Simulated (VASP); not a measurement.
The system is Zn2BF.

```xyz
8
Lattice="0.0000 3.6768 3.6768 3.6768 0.0000 3.6768 3.6768 3.6768 0.0000" Properties=species:S:1:pos:R:3 pbc="T T T"
Zn    4.5960    4.5960    4.5960
Zn    2.7576    2.7576    4.5960
Zn    2.7576    4.5960    2.7576
Zn    4.5960    2.7576    2.7576
B     0.0000    0.0000    0.0000
B     1.8384    1.8384    1.8384
F     5.5153    5.5153    5.5153
F     3.6768    3.6768    3.6768
```

The cell was generated, and may not be a known phase.

```yaml
Program: VASP 6.6.1
Task: relaxation of cell and atoms
Functional: PBE
Potentials_or_basis: VASP PAW PBE potentials, release 64 (Zn, B, F)
Cutoff: 600 eV
k_mesh: 3 × 3 × 3
Occupations: gaussian, width 0.15 eV
Spin: no spin polarisation
```

At the start: pressure 84.0 GPa; volume 12.43 Å³/atom.

Task: How do energy, volume and symmetry change on relaxing?

Result: Over 4 steps the energy falls by 1713.4 meV/atom and the volume is 23.76 Å³/atom (+91.2 %); space group Fd-3m (No. 227, to 0.1 Å) before and after.

The path:
```
step  energy change (eV)  largest force (eV/Å)  pressure (GPa)  volume (Å³)
   1              0.0000                0.0000           84.02        99.42
   2            -12.9443                0.0000           -6.16       225.75
   3            -13.6222                0.0000            2.65       178.84
   4            -13.7070                0.0000           -0.12       190.10
```

Final structure:
```
Zn B F
1.0
     0.00000    4.56371    4.56371
     4.56371    0.00000    4.56371
     4.56371    4.56371    0.00000
Zn B F
4 2 2
Direct
  0.62500 0.62500 0.62500
  0.62500 0.62500 0.12500
  0.62500 0.12500 0.62500
  0.12500 0.62500 0.62500
  0.00000 0.00000 0.00000
  0.25000 0.25000 0.25000
  0.75000 0.75000 0.75000
  0.50000 0.50000 0.50000
```

Caveat: the k points lie up to 0.40 Å⁻¹ apart in the final cell; the volume moved by over 15 % at a fixed basis, so the end points are rough.

Timing: the PBE cell relaxation behind this (8 atoms in its input) needed 1.8 min (wall time) on one MPI rank of Intel Xeon 8481C. Launch command: `mpirun -np 1 vasp_std > vasp.out`. The host was shared with other jobs, which can slow a run.
